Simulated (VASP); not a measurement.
## Hf6SiO16 (a cell with a defect): single point with PBE

The system is Hf6SiO16 (a cell with a defect).

```xyz
23
Lattice="-3.6048 3.6048 5.2647 3.6048 -3.6048 5.2647 3.6048 3.6048 -5.2647" Properties=species:S:1:pos:R:3 pbc="T T T"
Hf    1.8034    1.8028   -2.8707
Hf   -1.8012    1.8029    2.5878
Hf   -0.0764   -0.1111   -0.3416
Hf    3.4722    0.3531    0.1964
Hf    0.1350    3.2528    0.1966
Hf    0.0787    0.1120    4.9230
Si    1.8036   -5.4068    2.8933
O     3.1618    1.8221   -1.3070
O     4.0502   -1.8211    3.9579
O     0.1430    1.3136    3.1984
O     3.4640    2.2922    3.1985
O     1.6839    4.1054   -0.8815
O     2.0607    0.4685    4.3106
O    -1.6815    3.1052    4.3832
O     1.5464    3.1373    4.3107
O     2.1336    0.5976    1.6741
O     4.8215   -0.0048    1.8192
O     1.4735    3.0081    1.6741
O     2.3905    0.0057    7.0840
O    -0.6135    1.4557    0.7986
O     4.2205    2.1501    0.7987
O    -0.1307    5.7655    1.0988
O     0.1330    1.4447    6.3637
```

```json
{"Program": "VASP 6.6.1", "Task": "single point", "Functional": "PBE", "Potentials or basis": "VASP PAW PBE potentials, release 64 (Hf_pv, Si, O)", "Cutoff": "520 eV", "k mesh": "1 × 1 × 1", "Occupations": "fermi-dirac, width 0.01 eV", "Spin": "no spin polarisation", "Dipole correction": "no", "Charge": "-4", "Further INCAR settings": "ALGO = Normal; EDIFF = 1e-06; NBANDS = 97; NELECT = 164.0"}
```

| Quantity | Value |
| --- | --- |
| Largest force | 0.192 eV/Å |

Forces in eV/Å, atoms in the order of the input:
```
Hf   0.000  0.000 -0.019
Hf   0.000  0.000 -0.043
Hf   0.006  0.027 -0.027
Hf  -0.002  0.088  0.056
Hf   0.002 -0.088  0.055
Hf  -0.006 -0.027 -0.027
Si   0.000  0.000  0.021
O   -0.043  0.023  0.022
O    0.043 -0.022  0.022
O   -0.159 -0.046  0.077
O    0.160  0.046  0.077
O    0.013 -0.024  0.014
O   -0.019 -0.072  0.101
O   -0.014  0.024  0.013
O    0.019  0.072  0.101
O    0.111 -0.036 -0.153
O    0.016  0.000  0.010
O   -0.111  0.037 -0.153
O   -0.016  0.000  0.010
O    0.030  0.025 -0.028
O   -0.030 -0.024 -0.029
O   -0.101  0.036 -0.052
O    0.101 -0.036 -0.051
```

Levels at points of the mesh, in eV from the Fermi level:
```tsv
k point	band 80	band 81	band 82	band 83	band 84	band 85
(0.00, 0.00, 0.00)	-0.50	-0.31	-0.27	4.34	4.44	4.66
```

Run time: 61 s on 1 thread of Intel(R) Xeon(R) Processor (Emerald Rapids), on a shared host, peak memory 0.41 GiB.

Caveat: the k points lie up to 1.06 Å⁻¹ apart, too coarse for converged energies, forces and pressures; the cell carries a net charge on a neutralising background, which shifts energy and pressure; the cell is charged against a uniform background, so pressure and absolute levels hang on convention; spin-orbit coupling is left out, which moves the levels of the heavy elements.
